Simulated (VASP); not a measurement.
# CoO (I4mm) in VASP: a series of runs

CoO is run at these levels: PBEsol; tasks: single point.

All numbers are computed with VASP 6.6.1; they aren't measurements. Logs are shortened: lines on timing, memory, paths and dates and some standing lists are left out, and cuts for length are marked.

## 1. The cell of the first run

Symmetry: I4mm, No. 107, tetragonal system. Conventional cell: a = 2.947 Å, b = 2.947 Å, c = 4.070 Å, α = 90.00°, β = 90.00°, γ = 90.00°. Within 2.2 Å of Co (site symmetry 4mm) lie 5 O at 1.63 to 2.12 Å. Within 2.2 Å of O (site symmetry 4mm) lie 5 Co at 1.63 to 2.12 Å.

## 2. Single point, PBEsol, collinear spin, ferromagnetic start (atoms displaced along a vibrational mode, the cell strained)

File INCAR:

```
SYSTEM = CoO
PREC = Accurate ; ENCUT = 600
EDIFF = 1E-6 ; ISMEAR = 0
SIGMA = 0.15 ; LREAL = .False.
LASPH = .True. ; NELM = 200
ALGO = Normal ; ISIF = 2
LWAVE = .False. ; LCHARG = .False.
ISPIN = 2 ; MAGMOM = 2.57 0.32
LORBIT = 11 ; LMAXMIX = 4
GGA = PS ; NBANDS = 18
GGA_COMPAT = .False.
```

File KPOINTS:

```
Automatic mesh
0
Gamma
  18 18 18
  0 0 0
```

File POSCAR:

```
CoO
1.0
    0.0000000000      2.0835908763      2.0350432089
    2.0835908763      0.0000000000      2.0350432089
    2.0835908763      2.0835908763      0.0000000000
Co O
1 1
Direct
    0.0214983118      0.0214983118     -0.0214983118
    0.4208097895      0.4208097895      0.5791902105
```

Potentials or basis: VASP PAW PBE potentials, release 64 (Co, O).

Command:

```console
cat potpaw_PBE.64/Co/POTCAR potpaw_PBE.64/O/POTCAR > POTCAR
mpirun -np 1 vasp_std > vasp.out
```

OUTCAR:

```text
SYSTEM = CoO
   PREC = Accurate
   ENCUT = 600
   EDIFF = 1E-6
   ISMEAR = 0
   LREAL = .False.
   LASPH = .True.
   NELM = 200
   ISIF = 2
   ISPIN = 2
   LORBIT = 11
   GGA = PS

 ion  position               nearest neighbor table
   1  0.021  0.021  0.979-   2 1.63   2 2.12   2 2.12   2 2.12   2 2.12   2 2.44
   2  0.421  0.421  0.579-   1 1.63   1 2.12   1 2.12   1 2.12   1 2.12   1 2.44

  LATTYP: Found a body centered tetragonal cell.
 ALAT       =     2.9466424757
 C/A-ratio  =     1.3812623864

  Lattice vectors:

 A1 = (   0.0000000000,  -2.0835908763,  -2.0350432089)
 A2 = (   0.0000000000,   2.0835908763,  -2.0350432089)
 A3 = (   2.0835908763,   0.0000000000,   2.0350432089)

Analysis of symmetry for initial positions (statically):
=====================================================================
 Subroutine PRICEL returns:
 Original cell was already a primitive cell.

 Routine SETGRP: Setting up the symmetry group for a
 body centered tetragonal supercell.

 Subroutine GETGRP returns: Found  8 space group operations
 (whereof  8 operations were pure point group operations)
 out of a pool of 16 trial point group operations.

The static configuration has the point symmetry C_4v.

Analysis of symmetry for dynamics (positions and initial velocities):
=====================================================================
 Subroutine PRICEL returns:
 Original cell was already a primitive cell.

 Routine SETGRP: Setting up the symmetry group for a
 body centered tetragonal supercell.

 Subroutine GETGRP returns: Found  8 space group operations
 (whereof  8 operations were pure point group operations)
 out of a pool of 16 trial point group operations.

The dynamic configuration has the point symmetry C_4v.

Analysis of structural, dynamic, and magnetic symmetry:
=====================================================================
 Subroutine PRICEL returns:
 Original cell was already a primitive cell.

 Routine SETGRP: Setting up the symmetry group for a
 body centered tetragonal supercell.

 Subroutine GETGRP returns: Found  8 space group operations
 (whereof  8 operations were pure point group operations)
 out of a pool of 16 trial point group operations.

The overall configuration has the point symmetry C_4v.

 Subroutine INISYM returns: Found  8 space group operations
 (whereof  8 operations are pure point group operations),
 and found     1 'primitive' translations

----------------------------------------------------------------------------------------

                                     Primitive cell

  volume of cell :      17.6697

  direct lattice vectors                    reciprocal lattice vectors
     0.000000000  2.083590876  2.035043209    -0.239970335  0.239970335  0.245695029
     2.083590876  0.000000000  2.035043209     0.239970335 -0.239970335  0.245695029
     2.083590876  2.083590876  0.000000000     0.239970335  0.239970335 -0.245695029

  length of vectors
     2.912516404  2.912516404  2.946642476     0.418972040  0.418972040  0.418972040

  position of ions in fractional coordinates (direct lattice)
     0.021498312  0.021498312  0.978501688
     0.420809789  0.420809789  0.579190211

  ion indices of the primitive-cell ions
   primitive index   ion index
                 1           1
                 2           2

----------------------------------------------------------------------------------------

 KPOINTS: Automatic mesh

Automatic generation of k-mesh.
 Grid dimensions read from file:
 generate k-points for:   18   18   18

 Generating k-lattice:

  Cartesian coordinates                     Fractional coordinates (reciprocal lattice)
    -0.013331685  0.013331685  0.013649724     0.055555556  0.000000000  0.000000000
     0.013331685 -0.013331685  0.013649724     0.000000000  0.055555556  0.000000000
     0.013331685  0.013331685 -0.013649724    -0.000000000 -0.000000000  0.055555556

  Length of vectors
     0.023276224  0.023276224  0.023276224

  Shift w.r.t. Gamma in fractional coordinates (k-lattice)
     0.000000000  0.000000000  0.000000000

 Subroutine IBZKPT returns following result:
 ===========================================

 Found    480 irreducible k-points:

 Following reciprocal coordinates:
            Coordinates               Weight
  0.000000  0.000000  0.000000      1.000000
  0.055556  0.000000  0.000000      8.000000
  0.111111  0.000000  0.000000      8.000000
  0.166667  0.000000  0.000000      8.000000
  0.222222  0.000000  0.000000      8.000000
  0.277778 -0.000000  0.000000      8.000000
[... 16 lines left out ...]
 -0.277778  0.055556  0.000000      8.000000
 -0.222222  0.055556  0.000000      8.000000
 [... further k-points ...]
   k-points           NKPTS =    480   k-points in BZ     NKDIM =    480   number of bands    NBANDS=     18
   number of dos      NEDOS =    301   number of ions     NIONS =      2
   total plane-waves  NPLWV =  13824
   dimension x,y,z NGX =    24 NGY =   24 NGZ =   24
   dimension x,y,z NGXF=    48 NGYF=   48 NGZF=   48
   ions per type =               1   1
   NGX,Y,Z   is equivalent  to a cutoff of  13.70, 13.70, 13.54 a.u.
   NGXF,Y,Z  is equivalent  to a cutoff of  27.40, 27.40, 27.08 a.u.
 SYSTEM =  CoO
   PREC   = accura    normal or accurate (medium, high low for compatibility)
   ISTART =      0    job   : 0-new  1-cont  2-samecut
   ICHARG =      2    charge: 1-file 2-atom 10-const
   ISPIN  =      2    spin polarized calculation?
   LNONCOLLINEAR =      F non collinear calculations
   LSORBIT =      F    spin-orbit coupling
   LASPH  =      T    aspherical Exc in radial PAW
   ENCUT  =  600.0 eV  44.10 Ry    6.64 a.u.   5.82  5.82  5.89*2*pi/ulx,y,z
   NELM   =    200;   NELMIN=  2; NELMDL= -5     # of ELM steps
   EDIFF  = 0.1E-05   stopping-criterion for ELM
   LREAL  =      F    real-space projection
   EDIFFG = 0.1E-04   stopping-criterion for IOM
   NSW    =      0    number of steps for IOM
   IBRION =     -1    ionic relax: 0-MD 1-quasi-New 2-CG
   NFREE  =      0    steps in history (QN), initial steepest desc. (CG)
   ISIF   =      2    stress and relaxation
   ISYM   =      2    0-nonsym 1-usesym 2-fastsym
   POTIM  = 0.5000    time-step for ionic-motion
   TEBEG  =    0.0;   TEEND  =   0.0 temperature during run
   PSTRESS=    0.0 pullay stress
   NELECT =      15.0000    total number of electrons
   NUPDOWN=      -1.0000    fix difference up-down
   EMIN   =  10.00;   EMAX   =-10.00  energy-range for DOS
   EFERMI =   0.00;   METHOD = LEGACY
   ISMEAR =     0;   SIGMA  =   0.15  broadening in eV -4-tet -1-fermi 0-gaus
   EFERMI_NEDOS =   21; number of points for ismear=-14 and -15
   IALGO  =     38    algorithm
   IMIX   =      4    mixing-type and parameters
     AMIX     =   0.40;   BMIX     =  1.00
     AMIX_MAG =   1.60;   BMIX_MAG =  1.00
  volume/ion in A,a.u.               =       8.83        59.62
  Fermi-wavevector in a.u.,A,eV,Ry     =   1.550110  2.929282 32.692620  2.402840
  Thomas-Fermi vector in A             =   2.654820
   LORBIT       =     11    0 simple, 1 ext, 2 COOP (PROOUT), +10 PAW based schemes
   GGA     = PS    functional components
   LHFCALC =     F    Hartree Fock is set to
   AEXX    =    0.0000 exact exchange contribution
   IVDW    =     0    specifies the selected vdW correction
   LEPSILON=     F    determine dielectric tensor
   LRPA    =     F    only Hartree local field effects (RPA)
 spin polarized calculation
 Gauss-broadening in eV      SIGMA  =   0.15
  energy-cutoff  :      600.00
  volume of cell :       17.67
 maximum number of plane-waves:       604
   NGX = 11   NGY = 11   NGZ = 11

 number of electron      15.0000001 magnetization       1.2033506

 Free energy of the ion-electron system (eV)
  ---------------------------------------------------
  ext. energy  EPLUGINS =         0.00000000
  ---------------------------------------------------
  free energy    TOTEN  =       -13.17743147 eV

  energy without entropy =      -13.14627407  energy(sigma->0) =      -13.16185277

 E-fermi :   9.3198     XC(G=0): -13.1236

 val. band max:        9.3183725032   @ k =  -0.3333   0.2222   0.4444
 cond. band min:       9.3202763685   @ k =  -0.2778   0.0000   0.0556
 fundamental gap:      0.0019038653
 Fermi energy:         9.3197942440

 spin component 1

 k-point     1 :       0.0000    0.0000    0.0000
  band No.  band energies     occupation
      1     -12.4550      1.00000
      2       2.7369      1.00000
      3       3.7200      1.00000
      4       3.7200      1.00000
      5       7.0643      1.00000
      6       7.1926      1.00000
[... 10 lines left out ...]
     17      34.0666      0.00000
     18      34.5798      0.00000
[... 463 lines left out ...]
 k-point    24 :      -0.2222    0.0556    0.0000
  band No.  band energies     occupation
      1     -11.8783      1.00000
      2       1.3548      1.00000
      3       3.2029      1.00000
      4       3.2451      1.00000
      5       6.8312      1.00000
      6       6.9958      1.00000
[... 10 lines left out ...]
     17      36.6211      0.00000
     18      39.9853      0.00000

 [... further k-points ...]

 spin component 2

 k-point     1 :       0.0000    0.0000    0.0000
  band No.  band energies     occupation
      1     -12.2692      1.00000
      2       3.1787      1.00000
      3       4.0822      1.00000
      4       4.0822      1.00000
      5       7.9484      1.00000
      6       8.6774      1.00000
[... 10 lines left out ...]
     17      34.4923      0.00000
     18      34.8212      0.00000
[... 463 lines left out ...]
 k-point    24 :      -0.2222    0.0556    0.0000
  band No.  band energies     occupation
      1     -11.6886      1.00000
      2       1.6663      1.00000
      3       3.6045      1.00000
      4       3.6577      1.00000
      5       7.6006      1.00000
      6       8.1087      1.00000
[... 10 lines left out ...]
     17      36.8796      0.00000
     18      40.2690      0.00000

 [... further k-points ...]

------------------------ aborting loop because EDIFF is reached ----------------------------------------

  FORCE on cell =-STRESS in cart. coord.  units (eV):
  Direction    XX          YY          ZZ          XY          YZ          ZX
  --------------------------------------------------------------------------------------
  -------------------------------------------------------------------------------------
  Total       -0.9033638     -0.9033638      8.8630530      0.0000000      0.0000000     -0.0000000
  in kB      -81.9114696    -81.9114696    803.6471438      0.0000000      0.0000000     -0.0000000
  external PRESSURE =     213.2747349 kB  Pullay stress =       0.0000000 kB

 VOLUME and BASIS-vectors are now :
 -----------------------------------------------------------------------------
  energy-cutoff  :      600.00
  volume of cell :       17.67
      direct lattice vectors                 reciprocal lattice vectors
     0.000000000  2.083590876  2.035043209    -0.239970335  0.239970335  0.245695029
     2.083590876  0.000000000  2.035043209     0.239970335 -0.239970335  0.245695029
     2.083590876  2.083590876  0.000000000     0.239970335  0.239970335 -0.245695029

 POSITION                                       TOTAL-FORCE (eV/Angst)
 -----------------------------------------------------------------------------------
      2.08359      2.08359      0.08750         0.000000      0.000000     -5.595276
      2.08359      2.08359      1.71273         0.000000      0.000000      5.595276
 -----------------------------------------------------------------------------------
    total drift:                               -0.000000     -0.000000     -0.000261

  FREE ENERGIE OF THE ION-ELECTRON SYSTEM (eV)
  ---------------------------------------------------
  free  energy   TOTEN  =       -13.1774314728 eV

  energy  without entropy=      -13.1462740677  energy(sigma->0) =      -13.16185277

 total charge

# of ion       s       p       d       tot
------------------------------------------
    1        0.386   0.511   7.499   8.396
    2        1.568   3.429   0.000   4.997
--------------------------------------------------
tot          1.954   3.940   7.499  13.393

 magnetization (x)

# of ion       s       p       d       tot
------------------------------------------
    1        0.013   0.019   1.043   1.075
    2        0.019   0.076   0.000   0.096
--------------------------------------------------
tot          0.032   0.095   1.043   1.170
```

Wall time 10 min (1 thread of Oxide Virtual Turin-like, shared host); peak memory 0.35 GiB.

Results:

| Property | Result |
| --- | --- |
| Free energy | -13.1774 eV |
| Pressure | 21.3 GPa |
| Largest force | 5.595 eV/Å |
| Net moment | 1.20 μB per cell |
| Site moments | Co +1.07; O +0.10 μB |
| Valence electrons inside the program's atomic spheres | Co 8.40; O 5.00 |

Forces in eV/Å, atoms in the order of the input:
```
Co   0.000  0.000 -5.595
O    0.000  0.000  5.595
```

Stress tensor (GPa, compression positive):
```
-8.19  0.00  0.00
 0.00 -8.19  0.00
 0.00  0.00 80.36
```

Caveat: the cell differs from its parent crystal (atoms displaced along a vibrational mode, the cell strained); the stress differs along the axes, from -8 to 80 GPa; the PAW data sets were made with another functional, which shifts forces and pressure a little; a cell with one magnetic atom can't hold antiferromagnetic order, which such compounds often take; semilocal functionals often make such compounds metallic where correlation or magnetic order opens a gap, which also shifts bond lengths.

(Continued in part 2 of 2.)
